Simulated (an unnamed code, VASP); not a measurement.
Co: VASP beside the unnamed code

```
CELL_PARAMETERS angstrom
2.50710 0.00000 0.00000
-1.25355 2.17121 0.00000
0.00000 0.00000 4.06860
ATOMIC_POSITIONS crystal
Co 0.33333 0.66667 0.25000
Co 0.66667 0.33333 0.75000
```

Alike in both runs: task relaxation of cell and atoms; functional PBE; k mesh 14 × 14 × 8; occupations fermi-dirac, width 0.05 eV; collinear spin.

|  | VASP | unnamed code |
| --- | --- | --- |
| version | VASP 6.6.1 | unnamed code |
| potentials or method | VASP PAW PBE potentials, release 64 (Co) | plane waves (420 eV) with PAW, scalar-relativistic |
| plane-wave cutoff (eV) | 600 | 420 |
| valence electrons in the cell | 18 | 34 |

|  | VASP | unnamed code | unnamed code less VASP |
| --- | --- | --- | --- |
| net moment per atom (μB) | 1.57 | 1.59 | +0.019 |
| size of the moment on the site where the two differ most (μB) | 1.59 | 1.67 | +0.076 |
| relaxed volume (Å³/atom) | 10.79 | 10.84 | +0.050 |
| relaxed length of the cell vector where the two differ most in proportion (Å) | 2.489 | 2.494 | +0.0043 |

Site moments also hang on the region over which each program counts them. VASP's potentials hold 18 valence electrons a cell and the unnamed code's 34, so a difference there can come from the potentials and not from the codes.
